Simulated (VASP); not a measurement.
Wanted: the native input for a VASP 6.6.1 run.

```yaml
Task: single point
Functional: PBE
Potentials_or_basis: VASP PAW PBE potentials, release 64 (Pb_d, S)
Cutoff: 500 eV
k_mesh: 8 × 8 × 8
Occupations: gaussian, width 0.01 eV
Spin: no spin polarisation
Dipole_correction: no
Further_INCAR_settings: ALGO = Normal; EDIFF = 1e-06; NBANDS = 17
```

The structure of PbS lies in POSCAR:

```
PbS
1.0
    0.0000000000      2.9872357349      2.9872357349
    2.9872357349      0.0000000000      2.9872357349
    2.9872357349      2.9872357349      0.0000000000
Pb S
1 1
Direct
    0.0000000000      0.0000000000      0.0000000000
    0.5000000000      0.5000000000      0.5000000000
```

One way to write it, as run:

INCAR

```
SYSTEM = PbS
PREC = Accurate
ENCUT = 500
EDIFF = 1E-6
ISMEAR = 0
SIGMA = 0.01
LREAL = .False.
LASPH = .True.
NELM = 120
ALGO = Normal
ISIF = 2
LWAVE = .False.
LCHARG = .False.
GGA = PE
NBANDS = 17
GGA_COMPAT = .False.
```

KPOINTS

```
Automatic mesh
0
Gamma
  8 8 8
  0 0 0
```

Potentials or basis: VASP PAW PBE potentials, release 64 (Pb_d, S).

Launch:

```bash
$ cat potpaw_PBE.64/Pb_d/POTCAR potpaw_PBE.64/S/POTCAR > POTCAR
$ mpirun -np 1 vasp_std > vasp.out
```

It gave:

| Property | Result |
| --- | --- |
| Pressure | 0.9 GPa |
| Band gap on the k mesh | 0.44 eV |

Caveat: spin-orbit coupling is left out, which moves the levels of the heavy elements.

Run time: 21 s on 1 thread of Intel Xeon 8259CL (shared host), peak memory 0.18 GiB.
